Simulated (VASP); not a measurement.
# Ir (Fm-3m) in VASP: notebook

Runs on Ir. Level: PBE. Tasks: relaxation of cell and atoms, single point.

All numbers are computed with VASP 6.6.1; they aren't measurements. Logs are shortened: lines on timing, memory, paths and dates and some standing lists are left out, and cuts for length are marked.

### 1 The cell of the first run

It takes space group Fm-3m (No. 225, cubic). The conventional cell has a = 3.914 Å, b = 3.914 Å, c = 3.914 Å, α = 90.00°, β = 90.00°, γ = 90.00°. Ir (site symmetry m-3m) has 12 Ir at 2.77 Å within 3.6 Å.

### 2 Relaxation of cell and atoms, PBE

File INCAR:

```
SYSTEM = Ir
  PREC = Accurate
  ENCUT = 500
  EDIFF = 1E-7
  ISMEAR = 0
  SIGMA = 0.1
  LREAL = .FALSE.
  LASPH = .TRUE.
  NELM = 120
  ALGO = Normal
  ISIF = 3
  LWAVE = .FALSE.
  LCHARG = .FALSE.
  GGA = PE
  IBRION = 2
  NSW = 100
  EDIFFG = -0.05
  GGA_COMPAT = .FALSE.
  NELMIN = 4
```

File KPOINTS:

```
Automatic mesh
0
G
  8 8 8
  0 0 0
```

File POSCAR:

```
Ir
1.0
    0.0000000000      1.9570717070      1.9570717070
    1.9570717070      0.0000000000      1.9570717070
    1.9570717070      1.9570717070      0.0000000000
Ir
1
Direct
    0.0000000000      0.0000000000      0.0000000000
```

Potentials or basis: VASP PAW PBE potentials, release 64 (Ir).

Launch:

```console
> cat potpaw_PBE.64/Ir/POTCAR > POTCAR
> mpirun -np 1 vasp_std > vasp.out
```

OUTCAR:

```text
SYSTEM = Ir
   PREC = Accurate
   ENCUT = 500
   EDIFF = 1E-7
   ISMEAR = 0
   LREAL = .FALSE.
   LASPH = .TRUE.
   NELM = 120
   ISIF = 3
   GGA = PE
   IBRION = 2
   NSW = 100
   EDIFFG = -0.05
   NELMIN = 4

 ion  position               nearest neighbor table
   1  0.000  0.000  0.000-

  LATTYP: Found a face centered cubic cell.
 ALAT       =     3.9141434140

  Lattice vectors:

 A1 = (   0.0000000000,   1.9570717070,   1.9570717070)
 A2 = (   1.9570717070,   0.0000000000,   1.9570717070)
 A3 = (   1.9570717070,   1.9570717070,   0.0000000000)

Analysis of symmetry for initial positions (statically):
=====================================================================
 Subroutine PRICEL returns:
 Original cell was already a primitive cell.

 Routine SETGRP: Setting up the symmetry group for a
 face centered cubic supercell.

 Subroutine GETGRP returns: Found 48 space group operations
 (whereof 48 operations were pure point group operations)
 out of a pool of 48 trial point group operations.

The static configuration has the point symmetry O_h .

Analysis of symmetry for dynamics (positions and initial velocities):
=====================================================================
 Subroutine PRICEL returns:
 Original cell was already a primitive cell.

 Routine SETGRP: Setting up the symmetry group for a
 face centered cubic supercell.

 Subroutine GETGRP returns: Found 48 space group operations
 (whereof 48 operations were pure point group operations)
 out of a pool of 48 trial point group operations.

The dynamic configuration has the point symmetry O_h .

 Subroutine INISYM returns: Found 48 space group operations
 (whereof 48 operations are pure point group operations),
 and found     1 'primitive' translations

----------------------------------------------------------------------------------------

                                     Primitive cell

  volume of cell :      14.9917

  direct lattice vectors                    reciprocal lattice vectors
     0.000000000  1.957071707  1.957071707    -0.255483740  0.255483740  0.255483740
     1.957071707  0.000000000  1.957071707     0.255483740 -0.255483740  0.255483740
     1.957071707  1.957071707  0.000000000     0.255483740  0.255483740 -0.255483740

  length of vectors
     2.767717351  2.767717351  2.767717351     0.442510819  0.442510819  0.442510819

  position of ions in fractional coordinates (direct lattice)
     0.000000000  0.000000000  0.000000000

  ion indices of the primitive-cell ions
   primitive index   ion index
                 1           1

----------------------------------------------------------------------------------------

 KPOINTS: Automatic mesh

Automatic generation of k-mesh.
 Grid dimensions read from file:
 generate k-points for:    8    8    8

 Generating k-lattice:

  Cartesian coordinates                     Fractional coordinates (reciprocal lattice)
    -0.031935468  0.031935468  0.031935468     0.125000000  0.000000000  0.000000000
     0.031935468 -0.031935468  0.031935468     0.000000000  0.125000000  0.000000000
     0.031935468  0.031935468 -0.031935468     0.000000000  0.000000000  0.125000000

  Length of vectors
     0.055313852  0.055313852  0.055313852

  Shift w.r.t. Gamma in fractional coordinates (k-lattice)
     0.000000000  0.000000000  0.000000000

 Subroutine IBZKPT returns following result:
 ===========================================

 Found     29 irreducible k-points:

 Following reciprocal coordinates:
            Coordinates               Weight
  0.000000  0.000000  0.000000      1.000000
  0.125000  0.000000  0.000000      8.000000
  0.250000  0.000000  0.000000      8.000000
  0.375000  0.000000  0.000000      8.000000
  0.500000  0.000000  0.000000      4.000000
  0.125000  0.125000  0.000000      6.000000
[... 16 lines left out ...]
  0.500000  0.250000  0.125000     48.000000
 -0.375000  0.250000  0.125000     24.000000
 [... further k-points ...]
   k-points           NKPTS =     29   k-points in BZ     NKDIM =     29   number of bands    NBANDS=      8
   number of dos      NEDOS =    301   number of ions     NIONS =      1
   total plane-waves  NPLWV =   8000
   dimension x,y,z NGX =    20 NGY =   20 NGZ =   20
   dimension x,y,z NGXF=    40 NGYF=   40 NGZF=   40
   ions per type =               1
   NGX,Y,Z   is equivalent  to a cutoff of  12.01, 12.01, 12.01 a.u.
   NGXF,Y,Z  is equivalent  to a cutoff of  24.03, 24.03, 24.03 a.u.
 SYSTEM =  Ir
   PREC   = accura    normal or accurate (medium, high low for compatibility)
   ISTART =      0    job   : 0-new  1-cont  2-samecut
   ICHARG =      2    charge: 1-file 2-atom 10-const
   ISPIN  =      1    spin polarized calculation?
   LNONCOLLINEAR =      F non collinear calculations
   LSORBIT =      F    spin-orbit coupling
   LASPH  =      T    aspherical Exc in radial PAW
   ENCUT  =  500.0 eV  36.75 Ry    6.06 a.u.   5.05  5.05  5.05*2*pi/ulx,y,z
   NELM   =    120;   NELMIN=  4; NELMDL= -5     # of ELM steps
   EDIFF  = 0.1E-06   stopping-criterion for ELM
   LREAL  =      F    real-space projection
   EDIFFG = -.5E-01   stopping-criterion for IOM
   NSW    =    100    number of steps for IOM
   IBRION =      2    ionic relax: 0-MD 1-quasi-New 2-CG
   NFREE  =      1    steps in history (QN), initial steepest desc. (CG)
   ISIF   =      3    stress and relaxation
   ISYM   =      2    0-nonsym 1-usesym 2-fastsym
   POTIM  = 0.5000    time-step for ionic-motion
   TEBEG  =    0.0;   TEEND  =   0.0 temperature during run
   PSTRESS=    0.0 pullay stress
   NELECT =       9.0000    total number of electrons
   NUPDOWN=      -1.0000    fix difference up-down
   EMIN   =  10.00;   EMAX   =-10.00  energy-range for DOS
   EFERMI =   0.00;   METHOD = LEGACY
   ISMEAR =     0;   SIGMA  =   0.10  broadening in eV -4-tet -1-fermi 0-gaus
   EFERMI_NEDOS =   21; number of points for ismear=-14 and -15
   IALGO  =     38    algorithm
   IMIX   =      4    mixing-type and parameters
     AMIX     =   0.40;   BMIX     =  1.00
     AMIX_MAG =   1.60;   BMIX_MAG =  1.00
  volume/ion in A,a.u.               =      14.99       101.17
  Fermi-wavevector in a.u.,A,eV,Ry     =   1.381038  2.609783 25.949925  1.907266
  Thomas-Fermi vector in A             =   2.505859
   LORBIT       =      0    0 simple, 1 ext, 2 COOP (PROOUT), +10 PAW based schemes
   GGA     = PE    functional components
   LHFCALC =     F    Hartree Fock is set to
   AEXX    =    0.0000 exact exchange contribution
   IVDW    =     0    specifies the selected vdW correction
   LEPSILON=     F    determine dielectric tensor
   LRPA    =     F    only Hartree local field effects (RPA)
 conjugate gradient relaxation of ions
 non-spin polarized calculation
 Gauss-broadening in eV      SIGMA  =   0.10
  energy-cutoff  :      500.00
  volume of cell :       14.99
 maximum number of plane-waves:       392
   NGX =  9   NGY =  9   NGZ =  9

--------------------------------------- Ionic step        1  -------------------------------------------

 number of electron       9.0000000 magnetization

 Free energy of the ion-electron system (eV)
  ---------------------------------------------------
  ext. energy  EPLUGINS =         0.00000000
  ---------------------------------------------------
  free energy    TOTEN  =        -8.76994080 eV

  energy without entropy =       -8.76065921  energy(sigma->0) =       -8.76530001

------------------------ aborting loop because EDIFF is reached ----------------------------------------

  FORCE on cell =-STRESS in cart. coord.  units (eV):
  Direction    XX          YY          ZZ          XY          YZ          ZX
  --------------------------------------------------------------------------------------
  -------------------------------------------------------------------------------------
  Total       -0.8547091     -0.8547091     -0.8547091     -0.0000000     -0.0000000      0.0000000
  in kB      -91.3437250    -91.3437250    -91.3437250     -0.0000000     -0.0000000      0.0000000
  external PRESSURE =     -91.3437250 kB  Pullay stress =       0.0000000 kB
[... 20 lines left out ...]
  energy  without entropy=       -8.7606592111  energy(sigma->0) =       -8.76530001

--------------------------------------- Ionic step        2  -------------------------------------------

 number of electron       9.0000000 magnetization

 E-fermi :  11.7038     XC(G=0): -14.3969

 val. band max:       11.6555644017   @ k =  -0.3750   0.1250   0.0000
 cond. band min:      11.7303813099   @ k =  -0.3750   0.2500   0.0000
 fundamental gap:      0.0748169083
 Fermi energy:        11.7038000106

 k-point     1 :       0.0000    0.0000    0.0000
  band No.  band energies     occupation
      1      -0.2373      2.00000
      2       7.3249      2.00000
      3       7.3249      2.00000
      4       7.3249      2.00000
      5      10.3353      2.00000
      6      10.3353      2.00000
      7      25.7821      0.00000
      8      31.8105      0.00000
[... 285 lines left out ...]
  energy  without entropy=       -8.6068197459  energy(sigma->0) =       -8.61074229

--------------------------------------- Ionic step        3  -------------------------------------------

 number of electron       9.0000000 magnetization

 Free energy of the ion-electron system (eV)
  ---------------------------------------------------
  ext. energy  EPLUGINS =         0.00000000
  ---------------------------------------------------
  free energy    TOTEN  =        -8.78226805 eV

  energy without entropy =       -8.77333771  energy(sigma->0) =       -8.77780288

 E-fermi :   9.9296     XC(G=0): -13.8045

 val. band max:        9.8858759158   @ k =  -0.3750   0.1250   0.0000
 cond. band min:       9.9493459490   @ k =  -0.3750   0.2500   0.0000
 fundamental gap:      0.0634700332
 Fermi energy:         9.9295932543

 k-point     1 :       0.0000    0.0000    0.0000
  band No.  band energies     occupation
      1      -0.9111      2.00000
      2       6.1724      2.00000
      3       6.1724      2.00000
      4       6.1724      2.00000
      5       8.7429      2.00000
      6       8.7429      2.00000
      7      24.2471      0.00000
      8      29.6724      0.00000
[... 281 lines left out ...]
  FREE ENERGIE OF THE ION-ELECTRON SYSTEM (eV)
  ---------------------------------------------------
  free  energy   TOTEN  =        -8.7822680473 eV

  energy  without entropy=       -8.7733377093  energy(sigma->0) =       -8.77780288

 reached required accuracy - stopping structural energy minimisation
```

It took 14 s on 1 thread of Intel Xeon (Emerald Rapids), shared host; peak memory 0.13 GiB.

What came out:

| Item | Value |
| --- | --- |
| Free energy | -8.7823 eV |
| Relaxed volume | 14.59 Å³/atom |
| Relaxed cell | a = 2.743 Å, b = 2.743 Å, c = 2.743 Å, α = 60.00°, β = 60.00°, γ = 60.00° |
| Space group after relaxing (to 0.1 Å) | Fm-3m (No. 225) |
| Energy gained by relaxing | 12.3 meV/atom |
| Ionic steps | 3 |
| Pressure after relaxing | -0.4 GPa |
| Band gap on the k mesh | zero (an odd number of electrons rules out a gap without spin polarisation) |

Step by step:
```tsv
step	energy change (eV)	largest force (eV/Å)	pressure (GPa)	volume (Å³)
1	0.0000	0.0000	-9.13	14.99
2	0.1553	0.0000	43.66	13.21
3	-0.0123	0.0000	-0.40	14.59
```

Final structure:
```cif
data_structure
_symmetry_space_group_name_H-M 'P 1'
_symmetry_Int_Tables_number 1
_cell_length_a 2.7427
_cell_length_b 2.7427
_cell_length_c 2.7427
_cell_angle_alpha 60.000
_cell_angle_beta 60.000
_cell_angle_gamma 60.000
_cell_volume 14.59
loop_
_atom_site_label
_atom_site_type_symbol
_atom_site_fract_x
_atom_site_fract_y
_atom_site_fract_z
_atom_site_occupancy
Ir1 Ir 0.00000 0.00000 0.00000 1
```

Caveat: spin-orbit coupling is left out, which moves the levels of the heavy elements.

### 3 Relaxation of cell and atoms, PBE

This run uses another cell than the first one, of 14.55 Å³/atom.

File INCAR:

```
SYSTEM = Ir
PREC = Accurate
ENCUT = 500
EDIFF = 1E-7
ISMEAR = 0
SIGMA = 0.1
LREAL = .False.
LASPH = .True.
NELM = 120
ALGO = Normal
ISIF = 3
LWAVE = .False.
LCHARG = .False.
GGA = PE
IBRION = 2
NSW = 100
EDIFFG = -0.005
GGA_COMPAT = .False.
NELMIN = 4
```

File KPOINTS:

```
regular mesh
0
Gamma
  18 18 18
  0 0 0
```

File POSCAR:

```
Ir
1.0
    0.0000000000      1.9376272249      1.9376272249
    1.9376272249      0.0000000000      1.9376272249
    1.9376272249      1.9376272249      0.0000000000
Ir
1
Direct
    0.0000000000      0.0000000000      0.0000000000
```

Potentials or basis: VASP PAW PBE potentials, release 64 (Ir).

Launch:

```console
> cat potpaw_PBE.64/Ir/POTCAR > POTCAR
> mpirun -np 1 vasp_std > vasp.out
```

Wall time 30 s (1 thread of Intel Xeon 8481C, shared host); peak memory 0.15 GiB.

The run converged. Its results:

```
Free energy                           : -8.8537 eV
Relaxed volume                        : 14.52 Å³/atom
Relaxed cell                          : a = 2.738 Å, b = 2.738 Å, c = 2.738 Å, α = 60.00°, β = 60.00°, γ = 60.00°
Space group after relaxing (to 0.1 Å) : Fm-3m (No. 225)
Energy gained by relaxing             : 0.1 meV/atom
Ionic steps                           : 3
Pressure after relaxing               : 0.0 GPa
Band gap on the k mesh                : zero (an odd number of electrons rules out a gap without spin polarisation)
```

Final structure:
```
Ir
1.0
     0.00000    1.93614    1.93614
     1.93614    0.00000    1.93614
     1.93614    1.93614    0.00000
Ir
1
Direct
  0.00000 0.00000 0.00000
```

Levels at points of the mesh, in eV from the Fermi level:
```
           k point  band 2  band 3  band 4  band 5  band 6  band 7
(0.00, 0.00, 0.00)   -3.77   -3.77   -3.77   -1.19   -1.19   14.34
(0.50, 0.00, 0.00)   -3.86   -3.86   -0.72    0.82    0.82    6.97
(0.50, 0.50, 0.00)   -7.09    0.79    1.37    1.37    1.67   10.13
```

Caveat: spin-orbit coupling is left out, which moves the levels of the heavy elements.

### 4 Single point, PBE

This run uses another cell than the first one, of 14.50 Å³/atom.

File INCAR:

```
ALGO = Normal
EDIFF = 1E-6
ENCUT = 500
GGA = PE
GGA_COMPAT = F
ISIF = 2
ISMEAR = 0
LASPH = T
LCHARG = F
LREAL = F
LWAVE = F
NBANDS = 10
NELM = 120
PREC = Accurate
SIGMA = 0.1
```

File KPOINTS:

```
k-points
0
Gamma
  18 18 18
```

File POSCAR:

```
Ir
1.0
    0.0000000000      1.9353188401      1.9353188401
    1.9353188401      0.0000000000      1.9353188401
    1.9353188401      1.9353188401      0.0000000000
Ir
1
Direct
    0.0000000000      0.0000000000      0.0000000000
```

Launch:

```console
> cat potpaw_PBE.64/Ir/POTCAR > POTCAR
> mpirun -np 1 vasp_std > vasp.out
```

Run time: 13 s. Hardware: 1 thread of Intel Xeon 8481C, shared host; peak memory 0.15 GiB.

The run converged. Its results:

```yaml
Free_energy: -8.8536 eV
Pressure: 0.5 GPa
Band_gap_on_the_k_mesh: zero (an odd number of electrons rules out a gap without spin polarisation)
```

Levels at points of the mesh, in eV from the Fermi level:
```
           k point  band 1  band 2  band 3  band 4  band 5  band 6  band 7  band 8
(0.00, 0.00, 0.00)  -10.89   -3.77   -3.77   -3.77   -1.19   -1.19   14.34   19.78
(0.50, 0.00, 0.00)   -7.87   -3.87   -3.87   -0.73    0.82    0.82    6.99   13.88
(0.50, 0.50, 0.00)   -7.66   -7.11    0.79    1.38    1.38    1.67   10.15   11.56
```

Caveat: spin-orbit coupling is left out, which moves the levels of the heavy elements.

### 5 Overview

| task | cell | k mesh | gap on the mesh (eV) | pressure (GPa) | relaxed volume (Å³/atom) |
| --- | --- | --- | --- | --- | --- |
| relaxation of cell and atoms | relaxed from a = 2.768 Å, angles 60.0°, 1 atom | 8 × 8 × 8 | none | -0.4 | 14.59 |
| relaxation of cell and atoms | relaxed from a = 2.740 Å, angles 60.0°, 1 atom | 18 × 18 × 18 | none | 0.0 | 14.52 |
| single point | a = 2.737 Å, angles 60.0°, 1 atom | 18 × 18 × 18 | none | 0.5 | - |

Alike in all rows: level PBE; potentials or basis VASP PAW PBE potentials, release 64 (Ir); no spin polarisation; cutoff (eV) 500; smearing gaussian 0.1 eV.

Caveats: spin-orbit coupling is left out, which moves the levels of the heavy elements.

Total energies depend on the potentials used, so only differences within one code and one set of settings carry meaning.

The gap in the log of VASP goes by the Fermi energy; the results here count the filled bands.